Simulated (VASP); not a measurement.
# Bi (R-3m) in VASP: a series of runs, part 2 of 2

VASP 6.6.1. The steps go on from the part before.

## (3) Relaxation of volume and atoms at fixed shape, r2SCAN

This run uses another cell than the first one, of 35.07 Å³/atom.

Contents of POSCAR:

```
Bi
1.0
    2.2675000000      1.3091417400      3.9380000000
   -2.2675000000      1.3091417400      3.9380000000
    0.0000000000     -2.6182834700      3.9380000000
Bi
2
Direct
    0.2339999997      0.2339999997      0.2340000006
    0.7659999990      0.7659999990      0.7660000020
```

Contents of INCAR.step1:

```
PREC = Accurate ; ENCUT = 600
ISMEAR = 1 ; SIGMA = 0.05
LREAL = F ; LASPH = T
NELM = 100 ; GGA = PE
ALGO = Normal ; EDIFF = 1E-4
LWAVE = T ; LCHARG = F
```

Contents of INCAR.step2:

```
PREC = Accurate ; ENCUT = 600
EDIFF = 1E-6 ; ISMEAR = 1
SIGMA = 0.05 ; LREAL = F
LASPH = T ; NELM = 100
ALGO = Normal ; ISIF = 8
LWAVE = F ; LCHARG = F
METAGGA = R2SCAN ; LMIXTAU = T
IBRION = 2 ; NSW = 60
EDIFFG = -0.01 ; ISTART = 1
```

Contents of KPOINTS:

```
regular mesh
0
Gamma
  6 6 6
```

Potentials or basis: VASP PAW PBE potentials, release 64 (Bi_d).

Started as:

```sh
$ cat potpaw_PBE.64/Bi_d/POTCAR > POTCAR
$ cp INCAR.step1 INCAR
$ mpirun -np 1 vasp_std > vasp.out
$ cp INCAR.step2 INCAR
$ mpirun -np 1 vasp_std > vasp.out
```

OUTCAR:

```text
PREC = Accurate
   ENCUT = 600
   EDIFF = 1E-6
   ISMEAR = 1
   LREAL = F
   LASPH = T
   NELM = 100
   ISIF = 8
   METAGGA = R2SCAN
   IBRION = 2
   NSW = 60
   EDIFFG = -0.01
   ISTART = 1

 ion  position               nearest neighbor table
   1  0.234  0.234  0.234-   2 3.06   2 3.06   2 3.06   2 3.52   2 3.52   2 3.52
   2  0.766  0.766  0.766-   1 3.06   1 3.06   1 3.06   1 3.52   1 3.52   1 3.52

  LATTYP: Found a trigonal (rhomboedric) cell.
 ALAT       =     4.7289800534
 COS(alpha) =     0.5401781297

  Lattice vectors:

 A1 = (   2.2675000000,   1.3091417400,   3.9380000000)
 A2 = (  -2.2675000000,   1.3091417400,   3.9380000000)
 A3 = (   0.0000000000,  -2.6182834700,   3.9380000000)

Analysis of symmetry for initial positions (statically):
=====================================================================
 Subroutine PRICEL returns:
 Original cell was already a primitive cell.

 Routine SETGRP: Setting up the symmetry group for a
 trigonal (rhombohedral) supercell.

 Subroutine GETGRP returns: Found 12 space group operations
 (whereof 12 operations were pure point group operations)
 out of a pool of 12 trial point group operations.

The static configuration has the point symmetry D_3d.

Analysis of symmetry for dynamics (positions and initial velocities):
=====================================================================
 Subroutine PRICEL returns:
 Original cell was already a primitive cell.

 Routine SETGRP: Setting up the symmetry group for a
 trigonal (rhombohedral) supercell.

 Subroutine GETGRP returns: Found 12 space group operations
 (whereof 12 operations were pure point group operations)
 out of a pool of 12 trial point group operations.

The dynamic configuration has the point symmetry D_3d.

 Subroutine INISYM returns: Found 12 space group operations
 (whereof 12 operations are pure point group operations),
 and found     1 'primitive' translations

[... 122 lines left out ...]
   IVDW    =     0    specifies the selected vdW correction
   LEPSILON=     F    determine dielectric tensor
   LRPA    =     F    only Hartree local field effects (RPA)
 conjugate gradient relaxation of ions
 non-spin polarized calculation
 Methfessel and Paxton  Order N= 1 SIGMA  =   0.05
  energy-cutoff  :      600.00
  volume of cell :       70.14
 maximum number of plane-waves:      2363
 NGX is ok and might be reduce to    40

--------------------------------------- Ionic step        1  -------------------------------------------

 number of electron      30.0000001 magnetization

 Free energy of the ion-electron system (eV)
  ---------------------------------------------------
  ext. energy  EPLUGINS =         0.00000000
  ---------------------------------------------------
  free energy    TOTEN  =      -117.00939130 eV

  energy without entropy =     -117.00902902  energy(sigma->0) =     -117.00927054

------------------------ aborting loop because EDIFF is reached ----------------------------------------

  FORCE on cell =-STRESS in cart. coord.  units (eV):
  Direction    XX          YY          ZZ          XY          YZ          ZX
  --------------------------------------------------------------------------------------
  -------------------------------------------------------------------------------------
  Total        0.4736775      0.4736775      0.7096861     -0.0000000      0.0000000      0.0000000
  in kB       10.8201275     10.8201275     16.2112301     -0.0000000      0.0000000      0.0000000
  external PRESSURE =      12.6171617 kB  Pullay stress =       0.0000000 kB
[... 203 lines left out ...]
--------------------------------------- Ionic step        7  -------------------------------------------

 number of electron      30.0000001 magnetization

 Free energy of the ion-electron system (eV)
  ---------------------------------------------------
  ext. energy  EPLUGINS =         0.00000000
  ---------------------------------------------------
  free energy    TOTEN  =      -117.01975052 eV

  energy without entropy =     -117.01942822  energy(sigma->0) =     -117.01964309

 E-fermi :   5.7646     XC(G=0): -10.0387

 val. band max:        5.7502629750   @ k =   0.3333   0.1667   0.1667
 cond. band min:       5.7665202199   @ k =   0.5000   0.0000   0.0000
 fundamental gap:      0.0162572450
 Fermi energy:         5.7645772002

 k-point     1 :       0.0000    0.0000    0.0000
  band No.  band energies     occupation
      1     -17.6922      2.00000
      2     -17.6922      2.00000
      3     -17.5375      2.00000
      4     -17.5375      2.00000
      5     -17.5112      2.00000
      6     -17.3459      2.00000
[... 505 lines left out ...]
      6     -17.4173      2.00000
[... 11 lines left out ...]
     18      11.8143      0.00000
     19      12.0142      0.00000

 [... further k-points ...]

------------------------ aborting loop because EDIFF is reached ----------------------------------------

  FORCE on cell =-STRESS in cart. coord.  units (eV):
  Direction    XX          YY          ZZ          XY          YZ          ZX
  --------------------------------------------------------------------------------------
  -------------------------------------------------------------------------------------
  Total       -0.1367834     -0.1367834      0.3303954      0.0000000      0.0000000      0.0000000
  in kB       -3.0211298     -3.0211298      7.2974309      0.0000000      0.0000000      0.0000000
  external PRESSURE =       0.4183904 kB  Pullay stress =       0.0000000 kB
[... 17 lines left out ...]
  FREE ENERGIE OF THE ION-ELECTRON SYSTEM (eV)
  ---------------------------------------------------
  free  energy   TOTEN  =      -117.0197505214 eV

  energy  without entropy=     -117.0194282228  energy(sigma->0) =     -117.01964309

 reached required accuracy - stopping structural energy minimisation
```

OUTCAR.step1:

```text
PREC = Accurate
   ENCUT = 600
   ISMEAR = 1
   LREAL = F
   LASPH = T
[... 750 lines left out ...]
 -----------------------------------------------------------------------------------
      0.00000     -0.00000      2.76448         0.000000      0.000000      0.130718
      0.00000     -0.00000      9.04952         0.000000     -0.000000     -0.130718
 -----------------------------------------------------------------------------------
    total drift:                                0.000000      0.000010     -0.000000

  FREE ENERGIE OF THE ION-ELECTRON SYSTEM (eV)
  ---------------------------------------------------
  free  energy   TOTEN  =        -7.7740137105 eV

  energy  without entropy=       -7.7737108145  energy(sigma->0) =       -7.77391275
```

Run time: 30 min. Hardware: 1 thread of Oxide Virtual Turin-like, shared host; peak memory 0.25 GiB.

Results:

* Free energy: -117.0198 eV
* Relaxed volume: 36.27 Å³/atom
* Relaxed cell: a = 4.782 Å, b = 4.782 Å, c = 4.782 Å, α = 57.30°, β = 57.30°, γ = 57.30°
* Space group after relaxing (to 0.1 Å): R-3m (No. 166)
* Energy gained by relaxing: 5.2 meV/atom
* Ionic steps: 7
* Pressure after relaxing: 0.0 GPa
* Largest force after relaxing: 0.007 eV/Å

Forces in eV/Å, atoms in the order of the input:
```
Bi   0.000  0.000  0.007
Bi   0.000  0.000 -0.007
```

The path:
```
step  energy change (eV)  largest force (eV/Å)  pressure (GPa)  volume (Å³)
   1              0.0000                0.0535            1.26        70.14
   2             -0.0058                0.2025           -0.76        72.98
   3             -0.0074                0.1530           -0.04        72.05
   4             -0.0092                0.0970           -0.02        72.22
   5             -0.0103                0.0137            0.02        72.48
   6             -0.0104                0.0036            0.06        72.53
   7             -0.0104                0.0065            0.04        72.54
```

Final structure:
```cif
data_structure
_symmetry_space_group_name_H-M 'P 1'
_symmetry_Int_Tables_number 1
_cell_length_a 4.7823
_cell_length_b 4.7823
_cell_length_c 4.7823
_cell_angle_alpha 57.304
_cell_angle_beta 57.304
_cell_angle_gamma 57.304
_cell_volume 72.54
loop_
_atom_site_label
_atom_site_type_symbol
_atom_site_fract_x
_atom_site_fract_y
_atom_site_fract_z
_atom_site_occupancy
Bi1 Bi 0.23220 0.23220 0.23220 1
Bi2 Bi 0.76780 0.76780 0.76780 1
```

Caveat: the PAW data sets were made with another functional, which shifts forces and pressure a little; spin-orbit coupling is left out, which moves the levels of the heavy elements.
